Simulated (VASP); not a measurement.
**YRe3: single point with PBE**

The system is YRe3.

```
CELL_PARAMETERS angstrom
4.11436 0.00000 0.00000
0.00000 4.11436 0.00000
0.00000 0.00000 4.11436
ATOMIC_POSITIONS crystal
Y 0.00000 0.00000 0.00000
Re 0.00000 0.50000 0.50000
Re 0.50000 0.50000 0.00000
Re 0.50000 0.00000 0.50000
```

| Item | Value |
| --- | --- |
| Program | VASP 6.6.1 |
| Task | single point |
| Functional | PBE |
| Potentials or basis | VASP PAW PBE potentials, release 64 (Y_sv, Re) |
| Cutoff | 520 eV |
| k mesh | 8 × 8 × 8 |
| Occupations | gaussian, width 0.05 eV |
| Spin | no spin polarisation |
| Dipole correction | no |
| Further INCAR settings | ALGO = Normal; EDIFF = 1e-06; NBANDS = 24 |

* Pressure: -0.4 GPa
* Band gap on the k mesh: zero (bands 16 and 17 overlap by 2.04 eV)

Levels at points of the mesh, in eV from the Fermi level:
```tsv
k point	band 12	band 13	band 14	band 15	band 16	band 17	band 18	band 19	band 20	band 21
(0.00, 0.00, 0.00)	-0.56	-0.56	-0.56	1.75	1.75	3.17	3.42	3.42	3.42	3.81
(0.50, 0.00, 0.00)	-1.93	-1.76	-1.76	-0.62	-0.28	0.27	0.64	0.64	2.11	3.33
(0.50, 0.50, 0.00)	-1.72	-1.72	-1.56	-1.54	-0.36	-0.09	0.02	0.02	0.97	1.07
(0.50, 0.50, 0.50)	-0.72	-0.72	-0.72	0.05	0.05	0.12	1.76	1.76	1.76	3.23
```

Wall time 26 s on 1 thread of Intel(R) Xeon(R) 6975P-C (Granite Rapids), on a shared host, peak memory 0.22 GiB.

Caveat: spin-orbit coupling is left out, which moves the levels of the heavy elements.
